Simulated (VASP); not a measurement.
# BaTe (R-3m) in VASP: settings compared, part 2 of 2

VASP 6.6.1. Earlier steps stand in the parts before.

### Step 3. Single point, r2SCAN (epitaxial 111 strain -1.6%)

Input file POSCAR:

```
BaTe
1.0
    0.0708986538      3.5481802537      3.5481802537
    3.5481802537      0.0708986538      3.5481802537
    3.5481802537      3.5481802537      0.0708986538
Ba Te
1 1
Direct
    0.0000000000      0.0000000000      0.0000000000
    0.5000000000      0.5000000000      0.5000000000
```

Input file INCAR.step1:

```
SYSTEM = BaTe
  PREC = Accurate
  ENCUT = 520
  ISMEAR = 0
  SIGMA = 0.01
  LREAL = .False.
  LASPH = .True.
  NELM = 60
  NBANDS = 15
  GGA = PE
  ALGO = Normal
  EDIFF = 1E-4
  LWAVE = .True.
  LCHARG = .False.
```

Input file INCAR.step2:

```
SYSTEM = BaTe
  PREC = Accurate
  ENCUT = 520
  EDIFF = 1E-6
  ISMEAR = 0
  SIGMA = 0.01
  LREAL = .False.
  LASPH = .True.
  NELM = 60
  ALGO = Normal
  ISIF = 2
  LWAVE = .False.
  LCHARG = .False.
  METAGGA = R2SCAN
  LMIXTAU = .True.
  NBANDS = 15
  ISTART = 1
```

Input file KPOINTS:

```
regular mesh
0
Gamma
  6 6 6
  0 0 0
```

Potentials or basis: VASP PAW PBE potentials, release 64 (Ba_sv, Te).

Command:

```bash
cat potpaw_PBE.64/Ba_sv/POTCAR potpaw_PBE.64/Te/POTCAR > POTCAR
cp INCAR.step1 INCAR
mpirun -np 1 vasp_std > vasp.out
cp INCAR.step2 INCAR
mpirun -np 1 vasp_std > vasp.out
```

OUTCAR:

```text
SYSTEM = BaTe
   PREC = Accurate
   ENCUT = 520
   EDIFF = 1E-6
   ISMEAR = 0
   LREAL = .False.
   LASPH = .True.
   NELM = 60
   ISIF = 2
   METAGGA = R2SCAN
   ISTART = 1

 ion  position               nearest neighbor table
   1  0.000  0.000  0.000-   2 3.51   2 3.51   2 3.51   2 3.51   2 3.51   2 3.51
   2  0.500  0.500  0.500-   1 3.51   1 3.51   1 3.51   1 3.51   1 3.51   1 3.51

  LATTYP: Found a trigonal (rhomboedric) cell.
 ALAT       =     5.0183854819
 COS(alpha) =     0.5198779091

  Lattice vectors:
[... 622 lines left out ...]

  FORCE on cell =-STRESS in cart. coord.  units (eV):
  Direction    XX          YY          ZZ          XY          YZ          ZX
  --------------------------------------------------------------------------------------
  -------------------------------------------------------------------------------------
  Total        0.4569694      0.4569694      0.4569694     -0.1363172     -0.1363172     -0.1363172
  in kB        8.4482135      8.4482135      8.4482135     -2.5201615     -2.5201615     -2.5201615
  external PRESSURE =       8.4482135 kB  Pullay stress =       0.0000000 kB

 VOLUME and BASIS-vectors are now :
 -----------------------------------------------------------------------------
  energy-cutoff  :      520.00
  volume of cell :       86.66
      direct lattice vectors                 reciprocal lattice vectors
     0.070898654  3.548180254  3.548180254    -0.145212861  0.142368105  0.142368105
     3.548180254  0.070898654  3.548180254     0.142368105 -0.145212861  0.142368105
     3.548180254  3.548180254  0.070898654     0.142368105  0.142368105 -0.145212861

 POSITION                                       TOTAL-FORCE (eV/Angst)
 -----------------------------------------------------------------------------------
      0.00000      0.00000      0.00000        -0.000000     -0.000000     -0.000000
      3.58363      3.58363      3.58363         0.000000      0.000000      0.000000
 -----------------------------------------------------------------------------------
    total drift:                                0.000000     -0.000000     -0.000000

  FREE ENERGIE OF THE ION-ELECTRON SYSTEM (eV)
  ---------------------------------------------------
  free  energy   TOTEN  =       -56.0190254103 eV

  energy  without entropy=      -56.0190254103  energy(sigma->0) =      -56.01902541
```

OSZICAR.step1:

```text
N       E                     dE             d eps       ncg     rms          rms(c)
DAV:   1     0.865434342800E+02    0.86543E+02   -0.61639E+03   960   0.886E+02
DAV:   2    -0.328792774513E+01   -0.89831E+02   -0.82801E+02  1284   0.155E+02
DAV:   3    -0.859008951548E+01   -0.53022E+01   -0.52629E+01  1257   0.411E+01
DAV:   4    -0.871834163086E+01   -0.12825E+00   -0.12820E+00  1258   0.663E+00
DAV:   5    -0.872223146450E+01   -0.38898E-02   -0.38898E-02  1347   0.938E-01    0.366E+00
DAV:   6    -0.860967110642E+01    0.11256E+00   -0.12969E-01  1198   0.180E+00    0.240E+00
DAV:   7    -0.861214226728E+01   -0.24712E-02   -0.10913E-01  1143   0.185E+00    0.825E-01
DAV:   8    -0.861862131351E+01   -0.64790E-02   -0.14694E-02  1072   0.807E-01    0.201E-01
DAV:   9    -0.861901947868E+01   -0.39817E-03   -0.80919E-04  1324   0.185E-01    0.644E-02
DAV:  10    -0.861923344438E+01   -0.21397E-03   -0.36083E-04  1072   0.129E-01    0.234E-02
DAV:  11    -0.861924780884E+01   -0.14364E-04   -0.37742E-05   837   0.371E-02
   1 F= -.86192478E+01 E0= -.86192478E+01  d E =-.402422E-21
```

Run time: 2.4 min. Hardware: 1 thread of AMD EPYC 9R14 (Zen 4), shared host; peak memory 0.24 GiB.

What came out:

- Free energy: -56.0190 eV
- Pressure: 0.8 GPa
- Band gap on the k mesh: 1.86 eV (least direct gap 2.24 eV)

Stress tensor (GPa, compression positive):
```
 0.84 -0.25 -0.25
-0.25  0.84 -0.25
-0.25 -0.25  0.84
```

Caveat: the cell differs from its parent crystal (epitaxial 111 strain -1.6%); the PAW data sets were made with another functional, which shifts forces and pressure a little; spin-orbit coupling is left out, which moves the levels of the heavy elements. A k mesh can miss the band edges.

### Step 4. Single point, HSE06 (epitaxial 111 strain -1.6%)

POSCAR is that of step 3.

Input file INCAR.step1:

```
SYSTEM = BaTe
  PREC = Accurate
  ENCUT = 520
  EDIFF = 1E-5
  ISMEAR = 0
  SIGMA = 0.01
  LREAL = .FALSE.
  LASPH = .TRUE.
  NELM = 80
  ALGO = Normal
  ISIF = 2
  LWAVE = .TRUE.
  LCHARG = .FALSE.
  NBANDS = 15
  GGA = PE
```

Input file INCAR.step2:

```
SYSTEM = BaTe
  PREC = Accurate
  ENCUT = 520
  EDIFF = 1E-7
  ISMEAR = 0
  SIGMA = 0.01
  LREAL = .FALSE.
  LASPH = .TRUE.
  NELM = 80
  ALGO = Normal
  ISIF = 2
  LWAVE = .FALSE.
  LCHARG = .FALSE.
  GGA = PE
  LHFCALC = .TRUE.
  HFSCREEN = 0.2079
  PRECFOCK = Normal
  NBANDS = 15
  ISTART = 1
```

Input file KPOINTS:

```
Automatic mesh
0
G
  4 4 4
  0 0 0
```

Command:

```bash
cat potpaw_PBE.64/Ba_sv/POTCAR potpaw_PBE.64/Te/POTCAR > POTCAR
cp INCAR.step1 INCAR
mpirun -np 1 vasp_std > vasp.out
cp INCAR.step2 INCAR
mpirun -np 1 vasp_std > vasp.out
```

Run time: 20 min. Hardware: 1 thread of AMD EPYC 9R14 (Zen 4), shared host; peak memory 0.33 GiB.

It converged, with:

```
Free energy            : -9.7942 eV
Pressure               : 0.5 GPa
Band gap on the k mesh : 2.22 eV (least direct gap 2.64 eV)
```

Stress tensor (GPa, compression positive):
```
 0.50 -0.26 -0.26
-0.26  0.50 -0.26
-0.26 -0.26  0.50
```

Levels at points of the mesh, in eV from the valence-band top:
| k point | band 6 | band 7 | band 8 | band 9 | band 10 | band 11 |
| --- | --- | --- | --- | --- | --- | --- |
| (0.00, 0.00, 0.00) | -0.11 | 0.00 | 0.00 | 3.47 | 3.70 | 3.81 |
| (0.50, 0.00, 0.00) | -2.41 | -1.30 | -1.17 | 4.85 | 5.56 | 5.93 |
| (0.50, 0.50, 0.00) | -1.30 | -0.51 | -0.42 | 2.22 | 5.31 | 5.40 |
| (0.50, 0.50, 0.50) | -2.43 | -1.12 | -1.12 | 4.90 | 5.63 | 5.79 |

Caveat: the cell differs from its parent crystal (epitaxial 111 strain -1.6%); the PAW data sets were made with another functional, which shifts forces and pressure a little; spin-orbit coupling is left out, which moves the levels of the heavy elements. A k mesh can miss the band edges.

### Step 5. Overview

```tsv
level	k mesh	smearing	grid for exact exchange (PRECFOCK)	share of exact exchange	screening parameter	gap on the mesh (eV)	pressure (GPa)
PBE	6 × 6 × 6	fermi-dirac 0.02 eV	-	-	-	1.50	0.8
r2SCAN	6 × 6 × 6	gaussian 0.01 eV	-	-	-	1.86	0.8
HSE06	4 × 4 × 4	gaussian 0.01 eV	Normal	0.25	0.2079 1/Å	2.22	0.5
```

Alike in all rows: task single point; potentials or basis VASP PAW PBE potentials, release 64 (Ba_sv, Te); no spin polarisation; cell as given; cutoff (eV) 520.

Caveats: spin-orbit coupling is left out, which moves the levels of the heavy elements; the PAW data sets were made with another functional, which shifts forces and pressure a little (at least some runs).

Absolute energies hang on the potentials; compare differences alone.
